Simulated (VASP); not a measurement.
# Os in VASP: further runs

Os is run at these levels: PBEsol; tasks: single point.

Everything below comes from runs of VASP 6.6.1. Logs are shortened: lines on timing, memory, paths and dates and some standing lists are left out, and cuts for length are marked.

### 1 The cell of the first run

The structure is trigonal, space group P-3m1 (No. 164). The conventional cell has a = 2.734 Å, b = 2.734 Å, c = 4.320 Å, α = 90.00°, β = 90.00°, γ = 120.00°. Os (site symmetry 3m) has 12 Os at 2.60 to 2.76 Å within 3.4 Å.

### 2 Single point, PBEsol (atom 1 (Os) moved by (+0.000, -0.100) A along x and z)

The input, INCAR:

```
SYSTEM = Os
  ALGO = Fast
  EDIFF = 1E-6
  ENCUT = 520
  GGA = PS
  ISIF = 2
  ISMEAR = 0
  LASPH = .TRUE.
  LCHARG = .FALSE.
  LREAL = .FALSE.
  LWAVE = .FALSE.
  NBANDS = 15
  NELM = 80
  PREC = Accurate
  SIGMA = 0.15
```

The input, KPOINTS:

```
k-points
0
G
  18 18 12
  0 0 0
```

The input, POSCAR:

```
Os
1.0
    2.7340999755      0.0000000000      0.0000000000
   -1.3670499878      2.3678000353      0.0000000000
    0.0000000000      0.0000000000      4.3197000000
Os
2
Direct
    0.3333333333      0.6666666667      0.2268502442
    0.6666666667      0.3333333333      0.7500000000
```

Potentials or basis: VASP PAW PBE potentials, release 64 (Os).

Command:

```
cat potpaw_PBE.64/Os/POTCAR > POTCAR
mpirun -np 1 vasp_std > vasp.out
```

OUTCAR:

```text
SYSTEM = Os
   EDIFF = 1E-6
   ENCUT = 520
   GGA = PS
   ISIF = 2
   ISMEAR = 0
   LASPH = .TRUE.
   LREAL = .FALSE.
   NELM = 80
   PREC = Accurate

 ion  position               nearest neighbor table
   1  0.333  0.667  0.227-   2 2.60   2 2.60   2 2.60   2 2.76   2 2.76   2 2.76
   2  0.667  0.333  0.750-   1 2.60   1 2.60   1 2.60   1 2.76   1 2.76   1 2.76

  LATTYP: Found a hexagonal cell.
 ALAT       =     2.7340999755
 C/A-ratio  =     1.5799349105

  Lattice vectors:

 A1 = (   2.7340999755,   0.0000000000,   0.0000000000)
 A2 = (  -1.3670499878,   2.3678000353,   0.0000000000)
 A3 = (   0.0000000000,   0.0000000000,   4.3197000000)

Analysis of symmetry for initial positions (statically):
=====================================================================
 Subroutine PRICEL returns:
 Original cell was already a primitive cell.

 Routine SETGRP: Setting up the symmetry group for a
 hexagonal supercell.

 Subroutine GETGRP returns: Found 12 space group operations
 (whereof  6 operations were pure point group operations)
 out of a pool of 24 trial point group operations.

The static configuration has the point symmetry C_3v.
 The point group associated with its full space group is D_3d.

Analysis of symmetry for dynamics (positions and initial velocities):
=====================================================================
 Subroutine PRICEL returns:
 Original cell was already a primitive cell.

 Routine SETGRP: Setting up the symmetry group for a
 hexagonal supercell.

 Subroutine GETGRP returns: Found 12 space group operations
 (whereof  6 operations were pure point group operations)
 out of a pool of 24 trial point group operations.

The dynamic configuration has the point symmetry C_3v.
 The point group associated with its full space group is D_3d.

 Subroutine INISYM returns: Found 12 space group operations
 (whereof  6 operations are pure point group operations),
 and found     1 'primitive' translations

----------------------------------------------------------------------------------------

                                     Primitive cell

  volume of cell :      27.9649

  direct lattice vectors                    reciprocal lattice vectors
     2.734099975  0.000000000  0.000000000     0.365751073  0.211166481  0.000000000
    -1.367049988  2.367800035  0.000000000     0.000000000  0.422332961  0.000000000
     0.000000000  0.000000000  4.319700000     0.000000000  0.000000000  0.231497558

  length of vectors
     2.734099975  2.734099976  4.319700000     0.422332961  0.422332961  0.231497558

  position of ions in fractional coordinates (direct lattice)
     0.333333333  0.666666667  0.226850244
     0.666666667  0.333333333  0.750000000

  ion indices of the primitive-cell ions
   primitive index   ion index
                 1           1
                 2           2

----------------------------------------------------------------------------------------

 KPOINTS: k-points

Automatic generation of k-mesh.
 Grid dimensions read from file:
 generate k-points for:   18   18   12

 Generating k-lattice:

  Cartesian coordinates                     Fractional coordinates (reciprocal lattice)
     0.020319504  0.011731471  0.000000000     0.055555556  0.000000000  0.000000000
     0.000000000  0.023462942  0.000000000     0.000000000  0.055555556  0.000000000
     0.000000000  0.000000000  0.019291463     0.000000000  0.000000000  0.083333333

  Length of vectors
     0.023462942  0.023462942  0.019291463

  Shift w.r.t. Gamma in fractional coordinates (k-lattice)
     0.000000000  0.000000000  0.000000000

 Subroutine IBZKPT returns following result:
 ===========================================

 Found    394 irreducible k-points:

 Following reciprocal coordinates:
            Coordinates               Weight
  0.000000  0.000000  0.000000      1.000000
  0.055556  0.000000  0.000000      6.000000
  0.111111  0.000000  0.000000      6.000000
  0.166667  0.000000  0.000000      6.000000
  0.222222  0.000000  0.000000      6.000000
  0.277778  0.000000  0.000000      6.000000
[... 16 lines left out ...]
  0.333333  0.111111  0.000000     12.000000
  0.388889  0.111111  0.000000     12.000000
 [... further k-points ...]
   k-points           NKPTS =    394   k-points in BZ     NKDIM =    394   number of bands    NBANDS=     15
   number of dos      NEDOS =    301   number of ions     NIONS =      2
   total plane-waves  NPLWV =  12800
   dimension x,y,z NGX =    20 NGY =   20 NGZ =   32
   dimension x,y,z NGXF=    40 NGYF=   40 NGZF=   64
   ions per type =               2
   NGX,Y,Z   is equivalent  to a cutoff of  12.16, 12.16, 12.32 a.u.
   NGXF,Y,Z  is equivalent  to a cutoff of  24.32, 24.32, 24.63 a.u.
 SYSTEM =  Os
   PREC   = accura    normal or accurate (medium, high low for compatibility)
   ISTART =      0    job   : 0-new  1-cont  2-samecut
   ICHARG =      2    charge: 1-file 2-atom 10-const
   ISPIN  =      1    spin polarized calculation?
   LNONCOLLINEAR =      F non collinear calculations
   LSORBIT =      F    spin-orbit coupling
   LASPH  =      T    aspherical Exc in radial PAW
   ENCUT  =  520.0 eV  38.22 Ry    6.18 a.u.   5.08  5.08  8.03*2*pi/ulx,y,z
   NELM   =     80;   NELMIN=  2; NELMDL= -5     # of ELM steps
   EDIFF  = 0.1E-05   stopping-criterion for ELM
   LREAL  =      F    real-space projection
   EDIFFG = 0.1E-04   stopping-criterion for IOM
   NSW    =      0    number of steps for IOM
   IBRION =     -1    ionic relax: 0-MD 1-quasi-New 2-CG
   NFREE  =      0    steps in history (QN), initial steepest desc. (CG)
   ISIF   =      2    stress and relaxation
   ISYM   =      2    0-nonsym 1-usesym 2-fastsym
   POTIM  = 0.5000    time-step for ionic-motion
   TEBEG  =    0.0;   TEEND  =   0.0 temperature during run
   PSTRESS=    0.0 pullay stress
   NELECT =      16.0000    total number of electrons
   NUPDOWN=      -1.0000    fix difference up-down
   EMIN   =  10.00;   EMAX   =-10.00  energy-range for DOS
   EFERMI =   0.00;   METHOD = LEGACY
   ISMEAR =     0;   SIGMA  =   0.15  broadening in eV -4-tet -1-fermi 0-gaus
   EFERMI_NEDOS =   21; number of points for ismear=-14 and -15
   IALGO  =     68    algorithm
   IMIX   =      4    mixing-type and parameters
     AMIX     =   0.40;   BMIX     =  1.00
     AMIX_MAG =   1.60;   BMIX_MAG =  1.00
  volume/ion in A,a.u.               =      13.98        94.36
  Fermi-wavevector in a.u.,A,eV,Ry     =   1.359076  2.568282 25.131162  1.847088
  Thomas-Fermi vector in A             =   2.485855
   LORBIT       =      0    0 simple, 1 ext, 2 COOP (PROOUT), +10 PAW based schemes
   GGA     = PS    functional components
   LHFCALC =     F    Hartree Fock is set to
   AEXX    =    0.0000 exact exchange contribution
   IVDW    =     0    specifies the selected vdW correction
   LEPSILON=     F    determine dielectric tensor
   LRPA    =     F    only Hartree local field effects (RPA)
 non-spin polarized calculation
 RMM-DIIS sequential band-by-band and
 Gauss-broadening in eV      SIGMA  =   0.15
  energy-cutoff  :      520.00
  volume of cell :       27.96
 maximum number of plane-waves:       770
   NGX = 11   NGY = 11   NGZ = 17

 number of electron      15.9999999 magnetization

 Free energy of the ion-electron system (eV)
  ---------------------------------------------------
  ext. energy  EPLUGINS =         0.00000000
  ---------------------------------------------------
  free energy    TOTEN  =       -24.40541863 eV

  energy without entropy =      -24.39031552  energy(sigma->0) =      -24.39786708

 E-fermi :   9.3392     XC(G=0): -14.1490

 val. band max:        9.3354780516   @ k =   0.2778   0.0556   0.0000
 cond. band min:       9.3491063524   @ k =  -0.1667   0.4444   0.1667
 fundamental gap:      0.0136283008
 Fermi energy:         9.3391561244

 k-point     1 :       0.0000    0.0000    0.0000
  band No.  band energies     occupation
      1      -1.6826      2.00000
      2       1.4506      2.00000
      3       6.1923      2.00000
      4       6.1923      2.00000
      5       6.5027      2.00000
      6       6.9079      2.00000
      7       6.9079      2.00000
      8       7.8981      2.00000
      9       7.8981      2.00000
     10       9.3978      0.58050
     11      11.0592      0.00000
     12      11.0592      0.00000
     13      18.1700      0.00000
     14      23.3251      0.00000
     15      26.2440      0.00000

 k-point     2 :       0.0556    0.0000    0.0000
  band No.  band energies     occupation
      1      -1.5567      2.00000
      2       1.5629      2.00000
      3       5.9078      2.00000
      4       6.3019      2.00000
      5       6.7462      2.00000
      6       6.8284      2.00000
      7       6.9749      2.00000
      8       7.7553      2.00000
      9       7.8448      2.00000
     10       8.7931      2.00000
     11      11.1234      0.00000
     12      11.8478      0.00000
     13      18.1743      0.00000
     14      23.5882      0.00000
     15      26.3977      0.00000

 k-point     3 :       0.1111    0.0000    0.0000
  band No.  band energies     occupation
      1      -1.1894      2.00000
      2       1.8773      2.00000
      3       5.4725      2.00000
      4       6.5554      2.00000
      5       6.6231      2.00000
      6       7.0739      2.00000
      7       7.0822      2.00000
      8       7.2576      2.00000
      9       7.8086      2.00000
     10       8.1597      2.00000
     11      11.2863      0.00000
     12      13.2005      0.00000
     13      18.1635      0.00000
     14      24.3051      0.00000
     15      26.7686      0.00000
[... 343 lines left out ...]
 k-point    23 :       0.3333    0.1111    0.0000
  band No.  band energies     occupation
      1       2.2958      2.00000
      2       2.6478      2.00000
      3       3.1857      2.00000
      4       5.2884      2.00000
      5       5.7320      2.00000
      6       6.8328      2.00000
      7       7.1057      2.00000
      8      10.0988      0.00000
      9      10.8458      0.00000
     10      11.8495      0.00000
     11      12.2215      0.00000
     12      17.7656      0.00000
     13      18.3897      0.00000
     14      20.5152      0.00000
     15      21.0767      0.00000

 k-point    24 :       0.3889    0.1111    0.0000
  band No.  band energies     occupation
      1       2.4116      2.00000
      2       2.5568      2.00000
      3       2.9278      2.00000
      4       5.5878      2.00000
      5       5.8409      2.00000
      6       6.6946      2.00000
      7       7.4060      2.00000
      8      10.9167      0.00000
      9      11.3125      0.00000
     10      11.8680      0.00000
     11      13.2272      0.00000
     12      16.2394      0.00000
     13      18.6622      0.00000
     14      19.7523      0.00000
     15      21.6911      0.00000

 [... further k-points ...]

------------------------ aborting loop because EDIFF is reached ----------------------------------------

  FORCE on cell =-STRESS in cart. coord.  units (eV):
  Direction    XX          YY          ZZ          XY          YZ          ZX
  --------------------------------------------------------------------------------------
  -------------------------------------------------------------------------------------
  Total       -0.1729919     -0.1729919      0.4103564      0.0000000      0.0000000      0.0000000
  in kB       -9.9111364     -9.9111364     23.5103320      0.0000000      0.0000000      0.0000000
  external PRESSURE =       1.2293530 kB  Pullay stress =       0.0000000 kB

 VOLUME and BASIS-vectors are now :
 -----------------------------------------------------------------------------
  energy-cutoff  :      520.00
  volume of cell :       27.96
      direct lattice vectors                 reciprocal lattice vectors
     2.734099975  0.000000000  0.000000000     0.365751073  0.211166481  0.000000000
    -1.367049988  2.367800035  0.000000000     0.000000000  0.422332961  0.000000000
     0.000000000  0.000000000  4.319700000     0.000000000  0.000000000  0.231497558

 POSITION                                       TOTAL-FORCE (eV/Angst)
 -----------------------------------------------------------------------------------
     -0.00000      1.57853      0.97992        -0.000000     -0.000000      1.737184
      1.36705      0.78927      3.23977         0.000000      0.000000     -1.737184
 -----------------------------------------------------------------------------------
    total drift:                               -0.000000      0.000000      0.000001

  FREE ENERGIE OF THE ION-ELECTRON SYSTEM (eV)
  ---------------------------------------------------
  free  energy   TOTEN  =       -24.4054186318 eV

  energy  without entropy=      -24.3903155243  energy(sigma->0) =      -24.39786708
```

Run time: 97 s. Hardware: 1 thread of Oxide Virtual Turin-like, shared host; peak memory 0.22 GiB.

What came out:

```yaml
Free_energy: -24.4054 eV
Pressure: 0.1 GPa
Largest_force: 1.737 eV/Å
Band_gap_on_the_k_mesh: zero (bands 8 and 9 overlap by 3.72 eV)
```

Forces in eV/Å, atoms in the order of the input:
```
Os   0.000  0.000  1.737
Os   0.000  0.000 -1.737
```

Levels at points of the mesh, in eV from the Fermi level:
```csv
k point,band 5,band 6,band 7,band 8,band 9,band 10,band 11,band 12
"(0.00, 0.00, 0.00)",-2.84,-2.43,-2.43,-1.44,-1.44,0.06,1.72,1.72
"(0.50, 0.00, 0.00)",-2.95,-2.58,-1.89,2.00,2.51,2.81,4.39,5.69
"(0.00, 0.00, 0.50)",-3.36,-3.32,-3.32,-3.09,0.65,0.65,1.16,1.16
"(0.50, 0.00, 0.50)",-1.76,-0.73,-0.25,-0.13,2.26,2.45,2.91,3.61
```

Caveat: the cell differs from its parent crystal (atom 1 (Os) moved by (+0.000, -0.100) A along x and z); the PAW data sets were made with another functional, which shifts forces and pressure a little; spin-orbit coupling is left out, which moves the levels of the heavy elements.

### 3 Single point, PBEsol (atom 1 (Os) moved by (-0.100, +0.000) A along x and z)

The input, INCAR:

```
PREC = Accurate
ENCUT = 520
EDIFF = 1E-6
ISMEAR = 0
SIGMA = 0.15
LREAL = F
LASPH = T
NELM = 80
ALGO = Fast
ISIF = 2
LWAVE = F
LCHARG = F
GGA = PS
NBANDS = 15
```

The input, KPOINTS:

```
Automatic mesh
0
Gamma
  18 18 12
```

POSCAR: that of step 2 with these lines changed.

```diff
@@ -8,3 +8,3 @@
 Direct
-    0.3333333333      0.6666666667      0.2268502442
+    0.2967582260      0.6666666667      0.2500000000
     0.6666666667      0.3333333333      0.7500000000
```

Potentials or basis: VASP PAW PBE potentials, release 64 (Os).

Command:

```
cat potpaw_PBE.64/Os/POTCAR > POTCAR
mpirun -np 1 vasp_std > vasp.out
```

Wall time 5.3 min (1 thread of Oxide Virtual Turin-like, shared host); peak memory 0.46 GiB.

It converged, with:

| Quantity | Value |
| --- | --- |
| Free energy | -24.4436 eV |
| Pressure | -1.8 GPa |
| Largest force | 0.953 eV/Å |
| Band gap on the k mesh | zero (bands 8 and 9 overlap by 4.00 eV) |

Forces in eV/Å, atoms in the order of the input:
```
Os   0.952 -0.037  0.000
Os  -0.952  0.037  0.000
```

Stress tensor (GPa, compression positive):
```
-2.27  1.47  0.00
 1.47 -2.08  0.00
 0.00  0.00 -0.91
```

Levels at points of the mesh, in eV from the Fermi level:
```
           k point  band 4  band 5  band 6  band 7  band 8  band 9  band 10  band 11  band 12  band 13
(0.00, 0.00, 0.00)   -3.00   -3.00   -2.32   -2.06   -1.93   -1.20    -0.03     1.21     2.09     9.04
(0.50, 0.00, 0.00)   -3.50   -3.21   -3.04   -2.00    1.93    2.59     2.68     4.62     5.46     9.70
(0.00, 0.50, 0.00)   -3.55   -2.97   -2.61   -1.99    2.03    2.57     2.57     4.39     5.68     9.27
(0.50, 0.50, 0.00)   -3.68   -2.73   -2.17   -1.87    2.13    2.47     2.77     4.16     5.87     8.92
(0.00, 0.00, 0.50)   -3.65   -3.34   -3.34   -3.20   -3.20    0.70     0.70     1.00     1.00    13.74
(0.50, 0.00, 0.50)   -5.41   -1.19   -1.19    0.06    0.06    2.33     2.33     3.10     3.10     9.35
(0.00, 0.50, 0.50)   -5.43   -1.22   -1.22   -0.16   -0.16    2.35     2.35     3.30     3.30     9.08
(0.50, 0.50, 0.50)   -5.39   -1.28   -1.28   -0.46   -0.46    2.37     2.37     3.49     3.49     8.79
```

Caveat: the cell differs from its parent crystal (atom 1 (Os) moved by (-0.100, +0.000) A along x and z); the PAW data sets were made with another functional, which shifts forces and pressure a little; spin-orbit coupling is left out, which moves the levels of the heavy elements.
